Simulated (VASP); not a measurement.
Wanted: the native input for a VASP 6.6.1 run.

```
Task                   : relaxation of shape and atoms at fixed volume
Functional             : PBE
Dispersion             : D3(BJ)
Potentials or basis    : VASP PAW PBE potentials, release 64 (Sn_d, O)
Cutoff                 : 600 eV
k mesh                 : 12 × 12 × 6
Occupations            : gaussian, width 0.02 eV
Spin                   : no spin polarisation
Dipole correction      : no
Further INCAR settings : ALGO = Normal; EDIFF = 1e-06; IBRION = 2; EDIFFG = -0.01; NSW = 50; ISIF = 4
```

The structure of SnO2 lies in POSCAR:

```
SnO2
1.0
    3.1838976094      0.0000000000      0.0000000000
   -1.5919488047      2.7573362128      0.0000000000
    0.0000000000      0.0000000000      4.5478610661
Sn O
1 2
Direct
    0.0000000000      0.0000000000      0.5000000000
    0.3333333333      0.6666666667      0.7199800773
    0.6666666667      0.3333333333      0.2800199227
```

These files were run (other wordings do the same):

INCAR

```
SYSTEM = SnO2
PREC = Accurate
ENCUT = 600
EDIFF = 1E-6
ISMEAR = 0
SIGMA = 0.02
LREAL = .False.
LASPH = .True.
NELM = 80
ALGO = Normal
ISIF = 4
LWAVE = .False.
LCHARG = .False.
GGA = PE
IVDW = 12
IBRION = 2
NSW = 50
EDIFFG = -0.01
```

KPOINTS

```
Automatic mesh
0
Gamma
  12 12 6
  0 0 0
```

Potentials or basis: VASP PAW PBE potentials, release 64 (Sn_d, O).

The run is started by

```bash
$ cat potpaw_PBE.64/Sn_d/POTCAR potpaw_PBE.64/O/POTCAR > POTCAR
$ mpirun -np 1 vasp_std > vasp.out
```

Results of the run:

```json
{"Energy gained by relaxing": "6.9 meV/atom", "Ionic steps": "6", "Pressure after relaxing": "0.9 GPa", "Band gap on the k mesh": "1.71 eV (least direct gap 1.73 eV)", "Dispersion energy per atom": "-0.196 eV"}
```

Caveat: spin-orbit coupling is left out, which moves the levels of the heavy elements.

Run time: 3.6 min on 1 thread of Oxide Virtual Turin-like Processor (shared host), peak memory 0.21 GiB.
